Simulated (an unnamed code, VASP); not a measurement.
Sb: VASP beside the unnamed code

```
Sb
1.0
    -1.50500    1.50500    2.45520
     1.50500   -1.50500    2.45520
     1.50500    1.50500   -2.45520
Sb
1
Cartesian
  0.0000 0.0000 0.0000
```

Change from the starting cell: zz strain of -1 %, crystal datasets.

Alike in both runs: task electric field gradients; functional PBEsol; k mesh 19 × 19 × 19; occupations fermi-dirac, width 0.05 eV; no spin polarisation.

```csv
,VASP,unnamed code
version,VASP 6.6.1,unnamed code
potentials or method,"VASP PAW PBE potentials, release 64 (Sb), cutoff 400 eV","all-electron PAW with datasets made for the crystal, scalar-relativistic"
```

```tsv
	VASP	unnamed code	unnamed code less VASP
pressure (GPa)	16.6	16.4	-0.21
traceless stress, the component that is largest in VASP (GPa)	-1.07	-0.96	+0.113
size of Vzz on the site where it differs most (V/Å²)	34.7	35.2	+0.53
```

VASP's potentials were made for PBE, not for PBEsol. The unnamed code ran all-electron here, and VASP with PAW potentials.

Neither program's run includes spin-orbit coupling.

Run times:

- unnamed code: 12 s of wall time on 1 thread of an Arm Neoverse V2, started by `dft run input.yaml --threads 1 --pin off --max-ram 3072MiB --backend cpu --events-out ev --progress --plain --runs-dir out`.

Each time is that of a single run on a host shared with other jobs, which can slow it. A time includes anything else that the run computed. The unnamed code was a development build.
